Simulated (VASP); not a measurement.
# Mg2Se (I4/mmm) in VASP: a series of runs, part 2 of 2

VASP 6.6.1.

## Step 4: Relaxation of cell and atoms, PBE

This run uses another cell than the first one, of 22.27 Å³/atom.

Contents of INCAR:

```
PREC = Accurate
ENCUT = 600
EDIFF = 1E-6
ISMEAR = 0
SIGMA = 0.1
LREAL = F
LASPH = T
NELM = 60
ALGO = Normal
ISIF = 3
LWAVE = F
LCHARG = F
GGA = PE
IBRION = 2
NSW = 90
EDIFFG = -0.04
```

Contents of KPOINTS:

```
Automatic mesh
0
Gamma
  6 6 6
```

Contents of POSCAR:

```
Mg2Se
1.0
   -2.1674903560      2.1674903560      3.5549070621
    2.1674903560     -2.1674903560      3.5549070621
    2.1674903560      2.1674903560     -3.5549070621
Mg Se
2 1
Direct
    0.5930000000      0.5930000000      0.0000000000
    0.4070000000      0.4070000000      0.0000000000
    0.0000000000      0.0000000000      0.0000000000
```

Potentials or basis: VASP PAW PBE potentials, release 64 (Mg, Se).

Started as:

```
$ cat potpaw_PBE.64/Mg/POTCAR potpaw_PBE.64/Se/POTCAR > POTCAR
$ mpirun -np 1 vasp_std > vasp.out
```

OUTCAR:

```text
PREC = Accurate
   ENCUT = 600
   EDIFF = 1E-6
   ISMEAR = 0
   LREAL = F
   LASPH = T
   NELM = 60
   ISIF = 3
   GGA = PE
   IBRION = 2
   NSW = 90
   EDIFFG = -0.04

 ion  position               nearest neighbor table
   1  0.593  0.593  0.000-   2 1.32   3 2.89   3 3.14   3 3.14   3 3.14   3 3.14
   2  0.407  0.407  0.000-   1 1.32   3 2.89   3 3.14   3 3.14   3 3.14   3 3.14
   3  0.000  0.000  0.000-   1 2.89   2 2.89   1 3.14   2 3.14   1 3.14   1 3.14   1 3.14   2 3.14
                             2 3.14   2 3.14

 -----------------------------------------------------------------------------
|                                                                             |
|           W    W    AA    RRRRR   N    N  II  N    N   GGGG   !!!           |
|           W    W   A  A   R    R  NN   N  II  NN   N  G    G  !!!           |
|           W    W  A    A  R    R  N N  N  II  N N  N  G       !!!           |
|           W WW W  AAAAAA  RRRRR   N  N N  II  N  N N  G  GGG   !            |
|           WW  WW  A    A  R   R   N   NN  II  N   NN  G    G                |
|           W    W  A    A  R    R  N    N  II  N    N   GGGG   !!!           |
|                                                                             |
|     The distance between some ions is very small. Please check the          |
|     nearest-neighbor list in the OUTCAR file.                               |
|     I HOPE YOU KNOW WHAT YOU ARE DOING!                                     |
|                                                                             |
 -----------------------------------------------------------------------------

  LATTYP: Found a body centered tetragonal cell.
 ALAT       =     4.3349807120
 C/A-ratio  =     1.6401028278

  Lattice vectors:
[... 310 lines left out ...]
      8      12.4466      0.00000
      9      12.4466      0.00000
[... 265 lines left out ...]
 k-point    24 :      -0.1667   -0.3333    0.1667
  band No.  band energies     occupation
      1      -8.6542      2.00000
      2      -1.0559      2.00000
      3       2.9210      2.00000
      4       4.2086      2.00000
      5       5.5792      2.00000
      6       9.3133      0.00000
      7      10.6185      0.00000
      8      12.5307      0.00000
      9      13.3864      0.00000

 [... further k-points ...]

[... ionic steps 4 to 23 ...]

--------------------------------------- Ionic step       24  -------------------------------------------

 number of electron       9.9999999 magnetization

------------------------ aborting loop because EDIFF is reached ----------------------------------------
[... 69 lines left out ...]
--------------------------------------- Ionic step       26  -------------------------------------------

 number of electron       9.9999999 magnetization

 Free energy of the ion-electron system (eV)
  ---------------------------------------------------
  ext. energy  EPLUGINS =         0.00000000
  ---------------------------------------------------
  free energy    TOTEN  =        -7.83554864 eV

  energy without entropy =       -7.83045332  energy(sigma->0) =       -7.83300098

 E-fermi :   3.5333     XC(G=0):  -9.0256

 val. band max:        3.4556359810   @ k =   0.3333   0.3333  -0.0000
 cond. band min:       3.5658719265   @ k =   0.5000   0.3333  -0.0000
 fundamental gap:      0.1102359455
 Fermi energy:         3.5332626907

 k-point     1 :       0.0000    0.0000    0.0000
  band No.  band energies     occupation
      1     -10.2451      2.00000
      2      -1.2865      2.00000
      3      -0.4694      2.00000
      4       2.5211      2.00000
      5       2.5211      2.00000
      6       5.7476      0.00000
      7       8.5274      0.00000
      8       9.0652      0.00000
      9       9.8310      0.00000
[... 306 lines left out ...]
  FREE ENERGIE OF THE ION-ELECTRON SYSTEM (eV)
  ---------------------------------------------------
  free  energy   TOTEN  =        -7.8355486434 eV

  energy  without entropy=       -7.8304533163  energy(sigma->0) =       -7.83300098

 reached required accuracy - stopping structural energy minimisation
```

OSZICAR:

```text
N       E                     dE             d eps       ncg     rms          rms(c)
DAV:   1     0.330048204449E+02    0.33005E+02   -0.41110E+03   540   0.979E+02
DAV:   2     0.583291683198E+01   -0.27172E+02   -0.26687E+02   779   0.103E+02
DAV:   3     0.438408027179E+01   -0.14488E+01   -0.14451E+01   623   0.255E+01
DAV:   4     0.437184837005E+01   -0.12232E-01   -0.12229E-01   787   0.271E+00
[... 238 lines left out ...]
       N       E                     dE             d eps       ncg     rms          rms(c)
DAV:   1    -0.783581863869E+01   -0.35846E-03   -0.60011E-03   574   0.455E-01    0.760E-02
DAV:   2    -0.783556946701E+01    0.24917E-03   -0.72115E-04   568   0.148E-01    0.265E-02
DAV:   3    -0.783554958251E+01    0.19885E-04   -0.20557E-04   628   0.784E-02    0.116E-02
DAV:   4    -0.783554864339E+01    0.93912E-06   -0.73172E-06   564   0.163E-02
  26 F= -.78355486E+01 E0= -.78330010E+01  d E =-.512317E-02
```

CONTCAR:

```text
Mg2Se
   1.00000000000000
    -1.7133639090526802    1.7133639090526802    5.6310297536544240
     1.7133639090526802   -1.7133639090526802    5.6310297536544240
     1.7133639090526802    1.7133639090526802   -5.6310297536544240
  Mg              Se
     2     1
Direct
     0.6423607773811193    0.6423607773811193    0.0000000000000000
     0.3576392226188805    0.3576392226188805    0.0000000000000000
     0.0000000000000000    0.0000000000000000    0.0000000000000000

  0.00000000E+00  0.00000000E+00  0.00000000E+00
  0.00000000E+00  0.00000000E+00  0.00000000E+00
  0.00000000E+00  0.00000000E+00  0.00000000E+00
```

It took 7.1 min on 1 thread of Intel Xeon Platinum 8488C (Sapphire Rapids), shared host; peak memory 0.27 GiB.

Results:

```
Free energy                           : -7.8355 eV
Relaxed volume                        : 22.04 Å³/atom
Relaxed cell                          : a = 6.130 Å, b = 6.130 Å, c = 6.130 Å, α = 147.54°, β = 147.54°, γ = 46.56°
Space group after relaxing (to 0.1 Å) : I4/mmm (No. 139)
Energy gained by relaxing             : 4166.3 meV/atom
Ionic steps                           : 26
Pressure after relaxing               : 0.1 GPa
Largest force after relaxing          : 0.005 eV/Å
Band gap on the k mesh                : zero (bands 5 and 6 overlap by 0.46 eV)
```

Forces on the atoms (eV/Å):
```
Mg   0.000  0.000 -0.005
Mg   0.000  0.000  0.005
Se   0.000  0.000  0.000
```

Stress tensor (GPa, compression positive):
```
 0.27  0.00  0.00
 0.00  0.27  0.00
 0.00  0.00 -0.28
```

The path:
```
step  energy change (eV)  largest force (eV/Å)  pressure (GPa)  volume (Å³)
   1              0.0000               22.9579           20.37        66.80
   2            -10.8478                0.0820           -1.86        92.81
   3            -11.6178                0.4785           -3.06        80.50
   4            -11.6300                0.4801           -3.03        80.23
   5            -11.5697                0.8231            0.77        73.61
   6            -11.6838                0.4989           -2.52        78.52
   7            -11.7267                0.1346           -1.65        76.08
   8            -11.7279                0.2957           -2.05        76.80
   9            -11.7291                0.2522           -1.94        76.58
  10            -11.8438                0.3034           -1.99        73.65
  11            -12.1106                0.5096           -0.04        64.80
  12            -11.0195                1.6958           26.01        47.39
  13            -12.1358                0.6507            1.13        62.71
  14            -12.1368                0.6952            1.66        61.94
  15            -12.2280                0.4844            0.38        62.90
  16            -12.3556                0.0925           -0.49        64.60
  17            -12.3732                0.8640            1.20        67.02
  18            -12.4168                0.4232           -0.05        65.90
  19            -12.4131                0.6685            0.48        66.51
  20            -12.4324                0.5985            0.13        68.09
  21            -12.4396                0.6437            0.19        67.62
  22            -12.4728                0.4055           -0.24        67.64
  23            -12.4935                0.0548           -0.77        67.68
  24            -12.4939                0.0040           -0.84        67.69
  25            -12.4989                0.0033           -0.02        66.31
  26            -12.4990                0.0046            0.09        66.12
```

Final structure:
```cif
data_structure
_symmetry_space_group_name_H-M 'P 1'
_symmetry_Int_Tables_number 1
_cell_length_a 6.1302
_cell_length_b 6.1302
_cell_length_c 6.1302
_cell_angle_alpha 147.540
_cell_angle_beta 147.540
_cell_angle_gamma 46.565
_cell_volume 66.12
loop_
_atom_site_label
_atom_site_type_symbol
_atom_site_fract_x
_atom_site_fract_y
_atom_site_fract_z
_atom_site_occupancy
Mg1 Mg 0.64236 0.64236 0.00000 1
Mg2 Mg 0.35764 0.35764 0.00000 1
Se1 Se 0.00000 0.00000 0.00000 1
```

Caveat: semilocal functionals underestimate gaps, and a narrow one can read as zero; a cell axis changed by over 15 % at a fixed basis, so the end point is rough.

## Step 5: Single point, PBE

This run uses another cell than the first one, of 22.12 Å³/atom.

Contents of INCAR:

```
SYSTEM = Mg2Se
  ALGO = Normal
  EDIFF = 1E-7
  ENCUT = 520
  GGA = PE
  ISIF = 2
  ISMEAR = 0
  LASPH = .TRUE.
  LCHARG = .FALSE.
  LREAL = .FALSE.
  LWAVE = .FALSE.
  NBANDS = 12
  NELM = 100
  PREC = Accurate
  SIGMA = 0.1
```

Contents of KPOINTS:

```
k-points
0
G
  18 18 18
  0 0 0
```

Contents of POSCAR:

```
Mg2Se
1.0
   -1.7203316037      1.7203316037      5.6067388434
    1.7203316037     -1.7203316037      5.6067388434
    1.7203316037      1.7203316037     -5.6067388434
Mg Se
2 1
Direct
    0.6420900748      0.6420900748      0.0000000000
    0.3579099252      0.3579099252      0.0000000000
    0.0000000000      0.0000000000      0.0000000000
```

Potentials or basis: VASP PAW PBE potentials, release 64 (Mg, Se).

Started as:

```
$ cat potpaw_PBE.64/Mg/POTCAR potpaw_PBE.64/Se/POTCAR > POTCAR
$ mpirun -np 1 vasp_std > vasp.out
```

OUTCAR:

```text
SYSTEM = Mg2Se
   EDIFF = 1E-7
   ENCUT = 520
   GGA = PE
   ISIF = 2
   ISMEAR = 0
   LASPH = .TRUE.
   LREAL = .FALSE.
   NELM = 100
   PREC = Accurate

 ion  position               nearest neighbor table
   1  0.642  0.642  0.000-   3 2.91   3 2.91   3 2.91   3 2.91   2 3.19   2 3.43   2 3.43   2 3.43
                             2 3.43
   2  0.358  0.358  0.000-   3 2.91   3 2.91   3 2.91   3 2.91   1 3.19   1 3.43   1 3.43   1 3.43
                             1 3.43
   3  0.000  0.000  0.000-   1 2.91   1 2.91   1 2.91   2 2.91   1 2.91   2 2.91   2 2.91   2 2.91

  LATTYP: Found a body centered tetragonal cell.
[... 551 lines left out ...]
     12      12.2286      0.00000

 [... further k-points ...]
[... 5 lines left out ...]
  --------------------------------------------------------------------------------------
  -------------------------------------------------------------------------------------
  Total       -0.0424530     -0.0424530     -0.0529504      0.0000000     -0.0000000      0.0000000
  in kB       -1.0247656     -1.0247656     -1.2781603      0.0000000     -0.0000000      0.0000000
  external PRESSURE =      -1.1092305 kB  Pullay stress =       0.0000000 kB

 VOLUME and BASIS-vectors are now :
 -----------------------------------------------------------------------------
  energy-cutoff  :      520.00
  volume of cell :       66.37
      direct lattice vectors                 reciprocal lattice vectors
    -1.720331604  1.720331604  5.606738843     0.000000000  0.290641641  0.089178400
     1.720331604 -1.720331604  5.606738843     0.290641641  0.000000000  0.089178400
     1.720331604  1.720331604 -5.606738843     0.290641641  0.290641641  0.000000000

 POSITION                                       TOTAL-FORCE (eV/Angst)
 -----------------------------------------------------------------------------------
      0.00000      0.00000      7.20006         0.000000      0.000000     -0.003335
      0.00000      0.00000      4.01341         0.000000      0.000000      0.003335
      0.00000      0.00000      0.00000        -0.000000     -0.000000      0.000000
 -----------------------------------------------------------------------------------
    total drift:                               -0.000000      0.000000      0.000000

  FREE ENERGIE OF THE ION-ELECTRON SYSTEM (eV)
  ---------------------------------------------------
  free  energy   TOTEN  =        -7.8497393953 eV

  energy  without entropy=       -7.8448545548  energy(sigma->0) =       -7.84729698
```

OSZICAR:

```text
N       E                     dE             d eps       ncg     rms          rms(c)
DAV:   1     0.184576573311E+02    0.18458E+02   -0.36743E+03 11520   0.660E+02
DAV:   2    -0.637727523666E+01   -0.24835E+02   -0.22980E+02 14956   0.896E+01
DAV:   3    -0.826717095079E+01   -0.18899E+01   -0.18764E+01 14596   0.221E+01
DAV:   4    -0.828003748050E+01   -0.12867E-01   -0.12864E-01 13152   0.227E+00
DAV:   5    -0.828012116288E+01   -0.83682E-04   -0.83682E-04 14520   0.198E-01    0.353E+00
DAV:   6    -0.790230855864E+01    0.37781E+00   -0.76422E-01 13284   0.344E+00    0.211E+00
DAV:   7    -0.785614823158E+01    0.46160E-01   -0.28886E-01 14016   0.220E+00    0.101E+00
DAV:   8    -0.785163232339E+01    0.45159E-02   -0.37223E-02 13088   0.867E-01    0.292E-01
DAV:   9    -0.784973548850E+01    0.18968E-02   -0.75989E-03 13232   0.378E-01    0.949E-02
DAV:  10    -0.784974521951E+01   -0.97310E-05   -0.44819E-04 13480   0.112E-01    0.212E-02
DAV:  11    -0.784974125574E+01    0.39638E-05   -0.23284E-05 14320   0.225E-02    0.119E-02
DAV:  12    -0.784973933502E+01    0.19207E-05   -0.54080E-06 13256   0.101E-02    0.300E-03
DAV:  13    -0.784973939534E+01   -0.60323E-07   -0.53046E-07 13312   0.357E-03
   1 F= -.78497394E+01 E0= -.78472970E+01  d E =-.488484E-02
```

It took 11 min on 1 thread of Intel Xeon Platinum 8488C (Sapphire Rapids), shared host; peak memory 0.65 GiB.

Results:

| Quantity | Value |
| --- | --- |
| Free energy | -7.8497 eV |
| Pressure | -0.1 GPa |
| Largest force | 0.003 eV/Å |
| Band gap on the k mesh | zero (bands 5 and 6 overlap by 0.93 eV) |

Forces on the atoms (eV/Å):
```
Mg   0.000  0.000 -0.003
Mg   0.000  0.000  0.003
Se   0.000  0.000  0.000
```

## Step 6: Summary

```csv
task,cell,k mesh,cutoff (eV),gap on the mesh (eV),pressure (GPa)
single point,"a = 6.100 Å, angles 147.3, 147.3, 47.0°, 3 atoms, atomic positions A",6 × 6 × 6,520,none,0.0
single point,"a = 4.694 Å, angles 125.0, 125.0, 81.5°, 3 atoms, atomic positions B",6 × 6 × 6,520,0.16,20.4
relaxation of cell and atoms,"relaxed from a = 4.694 Å, angles 125.0, 125.0, 81.5°, 3 atoms, atomic positions B",6 × 6 × 6,600,none,0.1
single point,"a = 6.112 Å, angles 147.3, 147.3, 46.9°, 3 atoms, atomic positions C",18 × 18 × 18,520,none,-0.1
```

Alike in all rows: level PBE; potentials or basis VASP PAW PBE potentials, release 64 (Mg, Se); no spin polarisation; smearing gaussian 0.1 eV.

Caveats: semilocal functionals underestimate gaps, and a narrow one can read as zero (at least some runs); atoms lie so close that the PAW spheres overlap strongly, which falsifies energies and pressures (at least some runs); the stress differs along the axes, from -3 to 68 GPa (at least some runs); forces of over 1 eV/Å act on the atoms, so gaps and moduli don't describe the material at rest (at least some runs); a cell axis changed by over 15 % at a fixed basis, so the end point is rough (at least some runs).

Absolute energies hang on the potentials; compare differences alone.

The gap in the log of VASP goes by the Fermi energy; the results here count the filled bands.